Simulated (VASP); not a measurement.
## Sr2V: single point with PBE

The system is Sr2V.

```
Sr V
1.0
     0.00000    3.58270    3.58270
     3.58270    0.00000    3.58270
     3.58270    3.58270    0.00000
Sr V
2 1
Cartesian
  1.7914 1.7914 1.7914
  5.3741 5.3741 5.3741
  0.0000 0.0000 0.0000
```

The cell was generated, and may not be a known phase.

```
Program                : VASP 6.6.1
Task                   : single point
Functional             : PBE
Potentials or basis    : VASP PAW PBE potentials, release 64 (Sr_sv, V_sv)
Cutoff                 : 520 eV
k mesh                 : 4 × 4 × 4
Occupations            : gaussian, width 0.1 eV
Spin                   : collinear spin, ferromagnetic start
Starting moments       : [0.0, 0.0, 2.0] μB
Dipole correction      : no
Further INCAR settings : ALGO = Fast; EDIFF = 1e-06; NBANDS = 28
```

| Property | Result |
| --- | --- |
| Pressure | 9.9 GPa |
| Net moment | 4.69 μB per cell |
| Site moments | Sr +0.16; V +3.14 μB |
| Valence electrons inside the program's atomic spheres | Sr 8.11; V 11.61 |

Levels at points of the mesh, in eV from the Fermi level:
Spin up:
| k point | band 17 | band 18 | band 19 | band 20 | band 21 | band 22 |
| --- | --- | --- | --- | --- | --- | --- |
| (0.00, 0.00, 0.00) | -0.47 | -0.47 | -0.24 | -0.24 | -0.24 | 2.51 |
| (0.50, 0.00, 0.00) | -0.83 | -0.67 | -0.67 | 0.90 | 0.90 | 2.95 |
| (0.50, 0.50, 0.00) | -0.66 | -0.66 | -0.29 | 1.48 | 1.87 | 1.89 |
Spin down:
| k point | band 11 | band 12 | band 13 | band 14 | band 15 | band 16 | band 17 | band 18 |
| --- | --- | --- | --- | --- | --- | --- | --- | --- |
| (0.00, 0.00, 0.00) | -17.27 | -17.27 | -3.75 | 0.12 | 0.12 | 0.46 | 0.46 | 0.46 |
| (0.50, 0.00, 0.00) | -17.49 | -17.49 | -1.41 | -1.01 | 0.84 | 0.84 | 1.28 | 1.61 |
| (0.50, 0.50, 0.00) | -17.23 | -17.17 | -1.11 | -0.99 | -0.17 | 0.25 | 1.70 | 1.70 |

Run time: 110 s on 1 thread of AMD EPYC 7R13 Processor (Zen 3), on a shared host, peak memory 0.25 GiB.

Caveat: the k points lie up to 0.38 Å⁻¹ apart.
